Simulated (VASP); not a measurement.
# B6As (P6/mmm) in VASP: single point with PBE

Aim: the single point of B6As with PBE.

All numbers are computed with VASP 6.6.1; they aren't measurements. Logs are shortened: lines on timing, memory, paths and dates and some standing lists are left out, and cuts for length are marked.

### Step 1. The cell of the first run

Symmetry: P6/mmm, No. 191, hexagonal system. Conventional cell: a = 5.458 Å, b = 5.458 Å, c = 3.718 Å, α = 90.00°, β = 90.00°, γ = 120.00°. B (site symmetry m2m) has 3 B at 1.62 to 1.92 Å and 1 As at 1.92 Å within 2.2 Å. As (site symmetry 6/mmm) has 6 B at 1.92 Å within 2.5 Å.

The cell was generated, and may not be a known phase.

### Step 2. Single point, PBE

Contents of INCAR:

```
SYSTEM = B6As
PREC = Accurate ; ENCUT = 560
EDIFF = 1E-6 ; ISMEAR = 0
SIGMA = 0.1 ; LREAL = .FALSE.
LASPH = .TRUE. ; NELM = 120
ALGO = Normal ; ISIF = 2
LWAVE = .FALSE. ; LCHARG = .FALSE.
GGA = PE ; NBANDS = 26
GGA_COMPAT = .FALSE.
```

Contents of KPOINTS:

```
Automatic mesh
0
G
  9 9 10
  0 0 0
```

Contents of POSCAR:

```
B6As
1.0
    5.4577668847      0.0000000000      0.0000000000
   -2.7288834423      4.7265647701      0.0000000000
    0.0000000000      0.0000000000      3.7177788935
B As
6 1
Direct
    0.3516535247      0.0000000000      0.0000000000
    0.0000000000      0.3516535247      0.0000000000
    0.6483464753      0.6483464753      0.0000000000
    0.6483464753      0.0000000000      0.0000000000
    0.0000000000      0.6483464753      0.0000000000
    0.3516535247      0.3516535247      0.0000000000
    0.0000000000      0.0000000000      0.0000000000
```

Potentials or basis: VASP PAW PBE potentials, release 64 (B, As_d).

The run is started by

```bash
$ cat potpaw_PBE.64/B/POTCAR potpaw_PBE.64/As_d/POTCAR > POTCAR
$ mpirun -np 1 vasp_std > vasp.out
```

OUTCAR:

```text
SYSTEM = B6As
   PREC = Accurate
   ENCUT = 560
   EDIFF = 1E-6
   ISMEAR = 0
   LREAL = .FALSE.
   LASPH = .TRUE.
   NELM = 120
   ISIF = 2
   GGA = PE

 ion  position               nearest neighbor table
   1  0.352  0.000  0.000-   4 1.62   6 1.92   7 1.92   5 1.92
   2  0.000  0.352  0.000-   5 1.62   7 1.92   6 1.92   4 1.92
   3  0.648  0.648  0.000-   6 1.62   4 1.92   5 1.92   7 1.92
   4  0.648  0.000  0.000-   1 1.62   3 1.92   7 1.92   2 1.92
   5  0.000  0.648  0.000-   2 1.62   7 1.92   3 1.92   1 1.92
   6  0.352  0.352  0.000-   3 1.62   1 1.92   2 1.92   7 1.92
   7  0.000  0.000  0.000-   2 1.92   5 1.92   4 1.92   1 1.92   3 1.92   6 1.92

  LATTYP: Found a hexagonal cell.
 ALAT       =     5.4577668847
 C/A-ratio  =     0.6811904891

  Lattice vectors:

 A1 = (   5.4577668847,   0.0000000000,   0.0000000000)
 A2 = (  -2.7288834423,   4.7265647701,   0.0000000000)
 A3 = (   0.0000000000,   0.0000000000,   3.7177788935)

Analysis of symmetry for initial positions (statically):
=====================================================================
 Subroutine PRICEL returns:
 Original cell was already a primitive cell.

 Routine SETGRP: Setting up the symmetry group for a
 hexagonal supercell.

 Subroutine GETGRP returns: Found 24 space group operations
 (whereof 24 operations were pure point group operations)
 out of a pool of 24 trial point group operations.

The static configuration has the point symmetry D_6h.

Analysis of symmetry for dynamics (positions and initial velocities):
=====================================================================
 Subroutine PRICEL returns:
 Original cell was already a primitive cell.

 Routine SETGRP: Setting up the symmetry group for a
 hexagonal supercell.

 Subroutine GETGRP returns: Found 24 space group operations
 (whereof 24 operations were pure point group operations)
 out of a pool of 24 trial point group operations.

The dynamic configuration has the point symmetry D_6h.

 Subroutine INISYM returns: Found 24 space group operations
 (whereof 24 operations are pure point group operations),
 and found     1 'primitive' translations

----------------------------------------------------------------------------------------

                                     Primitive cell

  volume of cell :      95.9056

  direct lattice vectors                    reciprocal lattice vectors
     5.457766885  0.000000000  0.000000000     0.183225121  0.105785073  0.000000000
    -2.728883442  4.726564770  0.000000000     0.000000000  0.211570146  0.000000000
     0.000000000  0.000000000  3.717778893     0.000000000  0.000000000  0.268977803

  length of vectors
     5.457766885  5.457766885  3.717778893     0.211570146  0.211570146  0.268977803

  position of ions in fractional coordinates (direct lattice)
     0.351653525  0.000000000  0.000000000
     0.000000000  0.351653525  0.000000000
     0.648346475  0.648346475  0.000000000
     0.648346475  0.000000000  0.000000000
     0.000000000  0.648346475  0.000000000
     0.351653525  0.351653525  0.000000000
     0.000000000  0.000000000  0.000000000

  ion indices of the primitive-cell ions
   primitive index   ion index
                 1           1
                 2           2
                 3           3
                 4           4
                 5           5
                 6           6
                 7           7

----------------------------------------------------------------------------------------

 KPOINTS: Automatic mesh

Automatic generation of k-mesh.
 Grid dimensions read from file:
 generate k-points for:    9    9   10

 Generating k-lattice:

  Cartesian coordinates                     Fractional coordinates (reciprocal lattice)
     0.020358347  0.011753897  0.000000000     0.111111111  0.000000000  0.000000000
     0.000000000  0.023507794  0.000000000     0.000000000  0.111111111  0.000000000
     0.000000000  0.000000000  0.026897780     0.000000000  0.000000000  0.100000000

  Length of vectors
     0.023507794  0.023507794  0.026897780

  Shift w.r.t. Gamma in fractional coordinates (k-lattice)
     0.000000000  0.000000000  0.000000000

 Subroutine IBZKPT returns following result:
 ===========================================

 Found     72 irreducible k-points:

 Following reciprocal coordinates:
            Coordinates               Weight
  0.000000  0.000000  0.000000      1.000000
  0.111111 -0.000000  0.000000      6.000000
  0.222222  0.000000  0.000000      6.000000
  0.333333  0.000000  0.000000      6.000000
  0.444444  0.000000  0.000000      6.000000
  0.111111  0.111111  0.000000      6.000000
[... 16 lines left out ...]
  0.333333  0.222222  0.100000     24.000000
  0.333333  0.333333  0.100000      4.000000
 [... further k-points ...]
   k-points           NKPTS =     72   k-points in BZ     NKDIM =     72   number of bands    NBANDS=     26
   number of dos      NEDOS =    301   number of ions     NIONS =      7
   total plane-waves  NPLWV =  52920
   dimension x,y,z NGX =    42 NGY =   42 NGZ =   30
   dimension x,y,z NGXF=    84 NGYF=   84 NGZF=   60
   ions per type =               6   1
   NGX,Y,Z   is equivalent  to a cutoff of  12.79, 12.79, 13.41 a.u.
   NGXF,Y,Z  is equivalent  to a cutoff of  25.59, 25.59, 26.83 a.u.
 SYSTEM =  B6As
   PREC   = accura    normal or accurate (medium, high low for compatibility)
   ISTART =      0    job   : 0-new  1-cont  2-samecut
   ICHARG =      2    charge: 1-file 2-atom 10-const
   ISPIN  =      1    spin polarized calculation?
   LNONCOLLINEAR =      F non collinear calculations
   LSORBIT =      F    spin-orbit coupling
   LASPH  =      T    aspherical Exc in radial PAW
   ENCUT  =  560.0 eV  41.16 Ry    6.42 a.u.  10.53 10.53  7.17*2*pi/ulx,y,z
   NELM   =    120;   NELMIN=  2; NELMDL= -5     # of ELM steps
   EDIFF  = 0.1E-05   stopping-criterion for ELM
   LREAL  =      F    real-space projection
   EDIFFG = 0.1E-04   stopping-criterion for IOM
   NSW    =      0    number of steps for IOM
   IBRION =     -1    ionic relax: 0-MD 1-quasi-New 2-CG
   NFREE  =      0    steps in history (QN), initial steepest desc. (CG)
   ISIF   =      2    stress and relaxation
   ISYM   =      2    0-nonsym 1-usesym 2-fastsym
   POTIM  = 0.5000    time-step for ionic-motion
   TEBEG  =    0.0;   TEEND  =   0.0 temperature during run
   PSTRESS=    0.0 pullay stress
   NELECT =      33.0000    total number of electrons
   NUPDOWN=      -1.0000    fix difference up-down
   EMIN   =  10.00;   EMAX   =-10.00  energy-range for DOS
   EFERMI =   0.00;   METHOD = LEGACY
   ISMEAR =     0;   SIGMA  =   0.10  broadening in eV -4-tet -1-fermi 0-gaus
   EFERMI_NEDOS =   21; number of points for ismear=-14 and -15
   IALGO  =     38    algorithm
   IMIX   =      4    mixing-type and parameters
     AMIX     =   0.40;   BMIX     =  1.00
     AMIX_MAG =   1.60;   BMIX_MAG =  1.00
  volume/ion in A,a.u.               =      13.70        92.46
  Fermi-wavevector in a.u.,A,eV,Ry     =   1.147180  2.167855 17.905554  1.316021
  Thomas-Fermi vector in A             =   2.283861
   LORBIT       =      0    0 simple, 1 ext, 2 COOP (PROOUT), +10 PAW based schemes
   GGA     = PE    functional components
   LHFCALC =     F    Hartree Fock is set to
   AEXX    =    0.0000 exact exchange contribution
   IVDW    =     0    specifies the selected vdW correction
   LEPSILON=     F    determine dielectric tensor
   LRPA    =     F    only Hartree local field effects (RPA)
 non-spin polarized calculation
 Gauss-broadening in eV      SIGMA  =   0.10
  energy-cutoff  :      560.00
  volume of cell :       95.91
 maximum number of plane-waves:      2918
 NGX is ok and might be reduce to    42
   NGX = 21   NGY = 21   NGZ = 15

 number of electron      32.9999987 magnetization

 Free energy of the ion-electron system (eV)
  ---------------------------------------------------
  ext. energy  EPLUGINS =         0.00000000
  ---------------------------------------------------
  free energy    TOTEN  =       -36.04045282 eV

  energy without entropy =      -36.03429567  energy(sigma->0) =      -36.03737425

 E-fermi :   2.0206     XC(G=0):  -9.2395

 val. band max:        2.0182028746   @ k =   0.1111  -0.0000   0.4000
 cond. band min:       2.0600404234   @ k =   0.2222   0.1111   0.2000
 fundamental gap:      0.0418375488
 Fermi energy:         2.0205621979

 k-point     1 :       0.0000    0.0000    0.0000
  band No.  band energies     occupation
      1     -35.2932      2.00000
      2     -35.2166      2.00000
      3     -35.2166      2.00000
      4     -35.2130      2.00000
      5     -35.2130      2.00000
      6     -13.9382      2.00000
[... 18 lines left out ...]
     25       8.6221      0.00000
     26      10.2952      0.00000

 k-point     2 :       0.1111   -0.0000    0.0000
  band No.  band energies     occupation
      1     -35.2932      2.00000
      2     -35.2166      2.00000
      3     -35.2166      2.00000
      4     -35.2130      2.00000
      5     -35.2130      2.00000
      6     -13.9243      2.00000
[... 18 lines left out ...]
     25       8.7139      0.00000
     26       9.7015      0.00000

 k-point     3 :       0.2222    0.0000    0.0000
  band No.  band energies     occupation
      1     -35.2932      2.00000
      2     -35.2166      2.00000
      3     -35.2166      2.00000
      4     -35.2130      2.00000
      5     -35.2130      2.00000
      6     -13.8882      2.00000
[... 18 lines left out ...]
     25       8.7872      0.00000
     26       8.9379      0.00000

 k-point     4 :       0.3333    0.0000    0.0000
  band No.  band energies     occupation
      1     -35.2932      2.00000
      2     -35.2166      2.00000
      3     -35.2166      2.00000
      4     -35.2130      2.00000
      5     -35.2130      2.00000
      6     -13.8456      2.00000
[... 18 lines left out ...]
     25       8.5245      0.00000
     26       8.9195      0.00000

 k-point     5 :       0.4444    0.0000    0.0000
  band No.  band energies     occupation
      1     -35.2932      2.00000
      2     -35.2166      2.00000
      3     -35.2166      2.00000
      4     -35.2130      2.00000
      5     -35.2130      2.00000
      6     -13.8166      2.00000
[... 18 lines left out ...]
     25       8.5941      0.00000
     26       8.6483      0.00000

 k-point     6 :       0.1111    0.1111    0.0000
  band No.  band energies     occupation
      1     -35.2932      2.00000
      2     -35.2166      2.00000
      3     -35.2166      2.00000
      4     -35.2130      2.00000
      5     -35.2130      2.00000
      6     -13.8993      2.00000
[... 427 lines left out ...]
 k-point    21 :       0.4444    0.1111    0.1000
  band No.  band energies     occupation
      1     -35.2930      2.00000
      2     -35.2167      2.00000
      3     -35.2166      2.00000
      4     -35.2130      2.00000
      5     -35.2130      2.00000
      6     -13.7844      2.00000
[... 18 lines left out ...]
     25       8.6012      0.00000
     26       8.8875      0.00000

 k-point    22 :       0.2222    0.2222    0.1000
  band No.  band energies     occupation
      1     -35.2930      2.00000
      2     -35.2167      2.00000
      3     -35.2166      2.00000
      4     -35.2130      2.00000
      5     -35.2130      2.00000
      6     -13.8017      2.00000
[... 18 lines left out ...]
     25       8.9155      0.00000
     26       9.1347      0.00000

 k-point    23 :       0.3333    0.2222    0.1000
  band No.  band energies     occupation
      1     -35.2930      2.00000
      2     -35.2167      2.00000
      3     -35.2166      2.00000
      4     -35.2130      2.00000
      5     -35.2130      2.00000
      6     -13.7795      2.00000
[... 18 lines left out ...]
     25       9.1565      0.00000
     26       9.1780      0.00000

 k-point    24 :       0.3333    0.3333    0.1000
  band No.  band energies     occupation
      1     -35.2930      2.00000
      2     -35.2167      2.00000
      3     -35.2167      2.00000
      4     -35.2130      2.00000
      5     -35.2130      2.00000
      6     -13.7718      2.00000
[... 18 lines left out ...]
     25       9.3327      0.00000
     26       9.3943      0.00000

 [... further k-points ...]

------------------------ aborting loop because EDIFF is reached ----------------------------------------

  FORCE on cell =-STRESS in cart. coord.  units (eV):
  Direction    XX          YY          ZZ          XY          YZ          ZX
  --------------------------------------------------------------------------------------
  -------------------------------------------------------------------------------------
  Total       -0.1614874     -0.1614874      0.0031819     -0.0000000      0.0000000     -0.0000000
  in kB       -2.6977705     -2.6977705      0.0531560     -0.0000000      0.0000000     -0.0000000
  external PRESSURE =      -1.7807950 kB  Pullay stress =       0.0000000 kB

 VOLUME and BASIS-vectors are now :
 -----------------------------------------------------------------------------
  energy-cutoff  :      560.00
  volume of cell :       95.91
      direct lattice vectors                 reciprocal lattice vectors
     5.457766885  0.000000000  0.000000000     0.183225121  0.105785073  0.000000000
    -2.728883442  4.726564770  0.000000000     0.000000000  0.211570146  0.000000000
     0.000000000  0.000000000  3.717778893     0.000000000  0.000000000  0.268977803

 POSITION                                       TOTAL-FORCE (eV/Angst)
 -----------------------------------------------------------------------------------
      1.91924      0.00000      0.00000        -0.011220     -0.000000      0.000000
     -0.95962      1.66211      0.00000         0.005610     -0.009717     -0.000000
      1.76926      3.06445      0.00000         0.005610      0.009717      0.000000
      3.53852      0.00000      0.00000         0.011220     -0.000000     -0.000000
     -1.76926      3.06445      0.00000        -0.005610      0.009717     -0.000000
      0.95962      1.66211      0.00000        -0.005610     -0.009717      0.000000
      0.00000      0.00000      0.00000         0.000000     -0.000000      0.000000
 -----------------------------------------------------------------------------------
    total drift:                               -0.000000     -0.000000      0.000000

  FREE ENERGIE OF THE ION-ELECTRON SYSTEM (eV)
  ---------------------------------------------------
  free  energy   TOTEN  =       -36.0404528233 eV

  energy  without entropy=      -36.0342956726  energy(sigma->0) =      -36.03737425
```

Run time: 2.3 min. Hardware: 1 thread of Intel Xeon Platinum 8375C at 2.90GHz (Ice Lake), shared host; peak memory 0.32 GiB.

What came out:

```yaml
Free_energy: -36.0405 eV
Pressure: -0.2 GPa
Largest_force: 0.011 eV/Å
Band_gap_on_the_k_mesh: zero (an odd number of electrons rules out a gap without spin polarisation)
```

Forces on the atoms (eV/Å):
```
B   -0.011  0.000  0.000
B    0.006 -0.010  0.000
B    0.006  0.010  0.000
B    0.011  0.000  0.000
B   -0.006  0.010  0.000
B   -0.006 -0.010  0.000
As   0.000  0.000  0.000
```

Levels at points of the mesh, in eV from the Fermi level:
| k point | band 13 | band 14 | band 15 | band 16 | band 17 | band 18 | band 19 | band 20 | band 21 | band 22 |
| --- | --- | --- | --- | --- | --- | --- | --- | --- | --- | --- |
| (0.00, 0.00, 0.00) | -3.82 | -0.95 | -0.95 | 2.23 | 2.23 | 2.39 | 2.39 | 2.84 | 3.11 | 3.95 |
| (0.00, 0.00, 0.50) | -4.33 | -0.86 | -0.86 | 0.38 | 0.38 | 0.47 | 0.53 | 0.53 | 4.22 | 4.22 |

Caveat: this functional lacks dispersion, which binds layers or chains, so the pressure and a relaxed spacing across them are unreliable; an odd number of electrons without spin polarisation forces a metal; a magnetic or distorted state may lie lower.

The gap in the log of VASP goes by the Fermi energy; the results here count the filled bands.